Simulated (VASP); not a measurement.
# MnAs (P6_3/mmc) in VASP: single point with PBE+U

Aim: the single point of MnAs with PBE+U.

Program: VASP 6.6.1. These are calculated values, not measurements. Logs are shortened: lines on timing, memory, paths and dates and some standing lists are left out, and cuts for length are marked.

**1. The cell of the first run**

The structure is hexagonal, space group P6_3/mmc (No. 194). Conventional cell: a = 3.717 Å, b = 3.717 Å, c = 5.704 Å, α = 90.00°, β = 90.00°, γ = 120.00°. Mn (site symmetry -3m) has 6 As at 2.58 Å and 2 Mn at 2.85 Å within 3.4 Å. Within 3.4 Å of As (site symmetry -6m2) lie 6 Mn at 2.58 Å.

**2. Single point, PBE+U, collinear spin, ferromagnetic start**

Contents of INCAR:

```
SYSTEM = MnAs
  PREC = Accurate
  ENCUT = 520
  EDIFF = 1E-6
  ISMEAR = 0
  SIGMA = 0.05
  LREAL = .FALSE.
  LASPH = .TRUE.
  NELM = 150
  ALGO = Normal
  ISIF = 2
  LWAVE = .FALSE.
  LCHARG = .FALSE.
  ISPIN = 2
  MAGMOM = 3.5 3.5 0 0
  LORBIT = 11
  LMAXMIX = 4
  LDAU = .TRUE.
  LDAUTYPE = 2
  LDAUL = 2 -1
  LDAUU = 4 0
  LDAUJ = 0 0
  LDAUPRINT = 1
  GGA = PE
  NBANDS = 30
```

Contents of KPOINTS:

```
Automatic mesh
0
G
  14 14 8
  0 0 0
```

Contents of POSCAR:

```
MnAs
1.0
    3.7172000000      0.0000000000      0.0000000000
   -1.8586000000      3.2191896309      0.0000000000
    0.0000000000      0.0000000000      5.7044000000
Mn As
2 2
Direct
    0.0000000000      0.0000000000      0.0000000000
    0.0000000000      0.0000000000      0.5000000000
    0.3333333333      0.6666666667      0.2500000000
    0.6666666667      0.3333333333      0.7500000000
```

Potentials or basis: VASP PAW PBE potentials, release 64 (Mn_pv, As).

Run with:

```
> cat potpaw_PBE.64/Mn_pv/POTCAR potpaw_PBE.64/As/POTCAR > POTCAR
> mpirun -np 1 vasp_std > vasp.out
```

OUTCAR:

```text
SYSTEM = MnAs
   PREC = Accurate
   ENCUT = 520
   EDIFF = 1E-6
   ISMEAR = 0
   LREAL = .FALSE.
   LASPH = .TRUE.
   NELM = 150
   ISIF = 2
   ISPIN = 2
   LORBIT = 11
   GGA = PE

 ion  position               nearest neighbor table
   1  0.000  0.000  0.000-   3 2.58   4 2.58   3 2.58   4 2.58   4 2.58   3 2.58   2 2.85   2 2.85

   2  0.000  0.000  0.500-   3 2.58   4 2.58   3 2.58   4 2.58   4 2.58   3 2.58   1 2.85   1 2.85

   3  0.333  0.667  0.250-   1 2.58   2 2.58   1 2.58   2 2.58   1 2.58   2 2.58
   4  0.667  0.333  0.750-   1 2.58   2 2.58   1 2.58   2 2.58   1 2.58   2 2.58

  LATTYP: Found a hexagonal cell.
 ALAT       =     3.7172000000
 C/A-ratio  =     1.5345959324

  Lattice vectors:

 A1 = (   3.7172000000,   0.0000000000,   0.0000000000)
 A2 = (  -1.8586000000,   3.2191896309,   0.0000000000)
 A3 = (   0.0000000000,   0.0000000000,   5.7044000000)

Analysis of symmetry for initial positions (statically):
=====================================================================
 Subroutine PRICEL returns:
 Original cell was already a primitive cell.

 Routine SETGRP: Setting up the symmetry group for a
 hexagonal supercell.

 Subroutine GETGRP returns: Found 24 space group operations
 (whereof 12 operations were pure point group operations)
 out of a pool of 24 trial point group operations.

The static configuration has the point symmetry D_3d.
 The point group associated with its full space group is D_6h.

Analysis of symmetry for dynamics (positions and initial velocities):
=====================================================================
 Subroutine PRICEL returns:
 Original cell was already a primitive cell.

 Routine SETGRP: Setting up the symmetry group for a
 hexagonal supercell.

 Subroutine GETGRP returns: Found 24 space group operations
 (whereof 12 operations were pure point group operations)
 out of a pool of 24 trial point group operations.

The dynamic configuration has the point symmetry D_3d.
 The point group associated with its full space group is D_6h.

Analysis of structural, dynamic, and magnetic symmetry:
=====================================================================
 Subroutine PRICEL returns:
 Original cell was already a primitive cell.

 Routine SETGRP: Setting up the symmetry group for a
 hexagonal supercell.

 Subroutine GETGRP returns: Found 24 space group operations
 (whereof 12 operations were pure point group operations)
 out of a pool of 24 trial point group operations.

The overall configuration has the point symmetry D_3d.
 The point group associated with its full space group is D_6h.

 Subroutine INISYM returns: Found 24 space group operations
 (whereof 12 operations are pure point group operations),
 and found     1 'primitive' translations

----------------------------------------------------------------------------------------

                                     Primitive cell

  volume of cell :      68.2610

  direct lattice vectors                    reciprocal lattice vectors
     3.717200000  0.000000000  0.000000000     0.269019692  0.155318592  0.000000000
    -1.858600000  3.219189631  0.000000000     0.000000000  0.310637183  0.000000000
     0.000000000  0.000000000  5.704400000     0.000000000  0.000000000  0.175303275

  length of vectors
[... 149 lines left out ...]
 occupancies and eigenvectors

  o =  0.0311  v =  0.0000  0.0000  0.0000  0.0000  0.0000  0.0000  0.5905  0.0000  0.0000  0.8070      0.0000  0.0000  0.0000  0.0000  0.0000  0.0000  0.0000  0.0000  0.0000  0.0000
  o =  0.0311  v =  0.0000  0.0000  0.0000  0.0000  0.0000  0.8070 -0.0000 -0.0000  0.5905 -0.0000      0.0000  0.0000  0.0000  0.0000  0.0000  0.0000  0.0000  0.0000  0.0000  0.0000
  o =  0.0595  v =  0.0000  0.0000  0.0000  0.0000  0.0000  0.0000 -0.0000  1.0000  0.0000 -0.0000      0.0000  0.0000  0.0000  0.0000  0.0000  0.0000  0.0000  0.0000  0.0000  0.0000
  o =  0.1654  v =  0.0000  0.0000  0.0000  0.0000  0.0000  0.0000 -0.8070 -0.0000 -0.0000  0.5905      0.0000  0.0000  0.0000  0.0000  0.0000  0.0000  0.0000  0.0000  0.0000  0.0000
  o =  0.1654  v =  0.0000  0.0000  0.0000  0.0000  0.0000 -0.5905 -0.0000  0.0000  0.8070  0.0000      0.0000  0.0000  0.0000  0.0000  0.0000  0.0000  0.0000  0.0000  0.0000  0.0000
  o =  0.8803  v =  0.0000  0.8135 -0.0000  0.0000 -0.5815  0.0000  0.0000  0.0000  0.0000  0.0000      0.0000  0.0000  0.0000  0.0000  0.0000  0.0000  0.0000  0.0000  0.0000  0.0000
  o =  0.8803  v =  0.5815  0.0000 -0.0000 -0.8135 -0.0000  0.0000  0.0000  0.0000  0.0000  0.0000      0.0000  0.0000  0.0000  0.0000  0.0000  0.0000  0.0000  0.0000  0.0000  0.0000
  o =  0.9201  v =  0.0000 -0.0000 -1.0000  0.0000 -0.0000  0.0000  0.0000  0.0000  0.0000  0.0000      0.0000  0.0000  0.0000  0.0000  0.0000  0.0000  0.0000  0.0000  0.0000  0.0000
  o =  0.9214  v =  0.0000  0.5815 -0.0000 -0.0000  0.8135  0.0000  0.0000  0.0000  0.0000  0.0000      0.0000  0.0000  0.0000  0.0000  0.0000  0.0000  0.0000  0.0000  0.0000  0.0000
  o =  0.9214  v = -0.8135  0.0000 -0.0000 -0.5815 -0.0000  0.0000  0.0000  0.0000  0.0000  0.0000      0.0000  0.0000  0.0000  0.0000  0.0000  0.0000  0.0000  0.0000  0.0000  0.0000

atom =   2  type =  1  l = 2

 onsite density matrix

spin component  1

  0.9075  0.0000  0.0000 -0.0195  0.0000
  0.0000  0.8942  0.0000 -0.0000 -0.0195
  0.0000  0.0000  0.9201 -0.0000 -0.0000
 -0.0195 -0.0000 -0.0000  0.8942  0.0000
  0.0000 -0.0195 -0.0000  0.0000  0.9075

spin component  2

  0.0779  0.0000 -0.0000  0.0640 -0.0000
  0.0000  0.1186 -0.0000 -0.0000  0.0640
 -0.0000 -0.0000  0.0595 -0.0000 -0.0000
  0.0640 -0.0000 -0.0000  0.1186 -0.0000
 -0.0000  0.0640 -0.0000 -0.0000  0.0779

 occupancies and eigenvectors

  o =  0.0311  v =  0.0000  0.0000  0.0000  0.0000  0.0000  0.0000 -0.5905  0.0000 -0.0000  0.8070      0.0000  0.0000  0.0000  0.0000  0.0000  0.0000  0.0000  0.0000  0.0000  0.0000
  o =  0.0311  v =  0.0000  0.0000  0.0000  0.0000  0.0000 -0.8070 -0.0000  0.0000  0.5905  0.0000      0.0000  0.0000  0.0000  0.0000  0.0000  0.0000  0.0000  0.0000  0.0000  0.0000
  o =  0.0595  v =  0.0000  0.0000  0.0000  0.0000  0.0000  0.0000  0.0000  1.0000  0.0000 -0.0000      0.0000  0.0000  0.0000  0.0000  0.0000  0.0000  0.0000  0.0000  0.0000  0.0000
  o =  0.1654  v =  0.0000  0.0000  0.0000  0.0000  0.0000 -0.0000 -0.8070  0.0000 -0.0000 -0.5905      0.0000  0.0000  0.0000  0.0000  0.0000  0.0000  0.0000  0.0000  0.0000  0.0000
  o =  0.1654  v =  0.0000  0.0000  0.0000  0.0000  0.0000 -0.5905  0.0000 -0.0000 -0.8070  0.0000      0.0000  0.0000  0.0000  0.0000  0.0000  0.0000  0.0000  0.0000  0.0000  0.0000
  o =  0.8803  v = -0.0000 -0.8135 -0.0000 -0.0000 -0.5815  0.0000  0.0000  0.0000  0.0000  0.0000      0.0000  0.0000  0.0000  0.0000  0.0000  0.0000  0.0000  0.0000  0.0000  0.0000
  o =  0.8803  v =  0.5815 -0.0000 -0.0000  0.8135 -0.0000  0.0000  0.0000  0.0000  0.0000  0.0000      0.0000  0.0000  0.0000  0.0000  0.0000  0.0000  0.0000  0.0000  0.0000  0.0000
  o =  0.9201  v = -0.0000 -0.0000  1.0000  0.0000  0.0000  0.0000  0.0000  0.0000  0.0000  0.0000      0.0000  0.0000  0.0000  0.0000  0.0000  0.0000  0.0000  0.0000  0.0000  0.0000
  o =  0.9214  v = -0.0000  0.5815  0.0000  0.0000 -0.8135  0.0000  0.0000  0.0000  0.0000  0.0000      0.0000  0.0000  0.0000  0.0000  0.0000  0.0000  0.0000  0.0000  0.0000  0.0000
  o =  0.9214  v =  0.8135  0.0000  0.0000 -0.5815 -0.0000  0.0000  0.0000  0.0000  0.0000  0.0000      0.0000  0.0000  0.0000  0.0000  0.0000  0.0000  0.0000  0.0000  0.0000  0.0000

 number of electron      35.9999982 magnetization       7.9654550

 Free energy of the ion-electron system (eV)
  ---------------------------------------------------
  ext. energy  EPLUGINS =         0.00000000
  ---------------------------------------------------
  free energy    TOTEN  =       -23.83177718 eV

  energy without entropy =      -23.83012697  energy(sigma->0) =      -23.83095207

 E-fermi :   7.0555     XC(G=0): -11.1018

 val. band max:        7.0514149977   @ k =   0.0714   0.0714   0.0000
 cond. band min:       7.0572480600   @ k =   0.3571   0.0000   0.5000
 fundamental gap:      0.0058330624
 Fermi energy:         7.0554999133

 spin component 1

 k-point     1 :       0.0000    0.0000    0.0000
  band No.  band energies     occupation
      1     -43.7678      1.00000
      2     -43.7456      1.00000
      3     -43.7456      1.00000
      4     -43.7367      1.00000
      5     -43.7367      1.00000
      6     -43.6742      1.00000
[... 1577 lines left out ...]
     29      17.0780      0.00000
     30      17.1287      0.00000

 [... further k-points ...]

------------------------ aborting loop because EDIFF is reached ----------------------------------------

  FORCE on cell =-STRESS in cart. coord.  units (eV):
  Direction    XX          YY          ZZ          XY          YZ          ZX
  --------------------------------------------------------------------------------------
  -------------------------------------------------------------------------------------
  Total        5.0558838      5.0558838      5.9635783      0.0000000      0.0000000     -0.0000000
  in kB      118.6684318    118.6684318    139.9732496      0.0000000      0.0000000     -0.0000000
  external PRESSURE =     125.7700377 kB  Pullay stress =       0.0000000 kB

 VOLUME and BASIS-vectors are now :
 -----------------------------------------------------------------------------
  energy-cutoff  :      520.00
  volume of cell :       68.26
      direct lattice vectors                 reciprocal lattice vectors
     3.717200000  0.000000000  0.000000000     0.269019692  0.155318592  0.000000000
    -1.858600000  3.219189631  0.000000000     0.000000000  0.310637183  0.000000000
     0.000000000  0.000000000  5.704400000     0.000000000  0.000000000  0.175303275

 POSITION                                       TOTAL-FORCE (eV/Angst)
 -----------------------------------------------------------------------------------
      0.00000      0.00000      0.00000        -0.000000      0.000000     -0.000000
      0.00000      0.00000      2.85220        -0.000000      0.000000     -0.000000
     -0.00000      2.14613      1.42610        -0.000000      0.000000      0.000000
      1.85860      1.07306      4.27830         0.000000     -0.000000      0.000000
 -----------------------------------------------------------------------------------
    total drift:                               -0.000000      0.000000      0.000000

  FREE ENERGIE OF THE ION-ELECTRON SYSTEM (eV)
  ---------------------------------------------------
  free  energy   TOTEN  =       -23.8317771754 eV

  energy  without entropy=      -23.8301269679  energy(sigma->0) =      -23.83095207

 total charge

# of ion       s       p       d       tot
------------------------------------------
    1        0.293   6.267   4.954  11.513
    2        0.293   6.267   4.954  11.513
    3        1.241   1.577   0.038   2.856
    4        1.241   1.577   0.038   2.856
--------------------------------------------------
tot          3.067  15.687   9.984  28.739

 magnetization (x)

# of ion       s       p       d       tot
------------------------------------------
    1        0.044   0.036   4.062   4.143
    2        0.044   0.036   4.062   4.143
    3        0.019  -0.235   0.010  -0.206
    4        0.019  -0.235   0.010  -0.206
--------------------------------------------------
tot          0.126  -0.396   8.145   7.875
```

It took 4.2 min on 1 thread of Intel Xeon Platinum 8559C (Emerald Rapids), shared host; peak memory 0.45 GiB.

What came out:

| Property | Result |
| --- | --- |
| Free energy | -23.8318 eV |
| Pressure | 12.6 GPa |
| Band gap on the k mesh | zero (filled and empty bands overlap) |
| Net moment | 7.97 μB per cell |
| Site moments | Mn +4.14; As -0.21 μB |
| Valence electrons inside the program's atomic spheres | Mn 11.51; As 2.86 |

Stress tensor (GPa, compression positive):
```
11.87  0.00  0.00
 0.00 11.87  0.00
 0.00  0.00 14.00
```

Eigenvalues of the final occupation matrices:
| site | spin | trace | eigenvalues |
| --- | --- | --- | --- |
| site 1 d | 1 | 4.52 | 0.88 0.88 0.92 0.92 0.92 |
| site 1 d | 2 | 0.45 | 0.03 0.03 0.06 0.17 0.17 |
| site 2 d | 1 | 4.52 | 0.88 0.88 0.92 0.92 0.92 |
| site 2 d | 2 | 0.45 | 0.03 0.03 0.06 0.17 0.17 |

Caveat: the cell stands under pressure; the run started ferromagnetic, and an antiferromagnetic order may lie lower in energy; the U is typed as a test and isn't derived for this compound. The state reached can hang on the start; a lower one may exist.
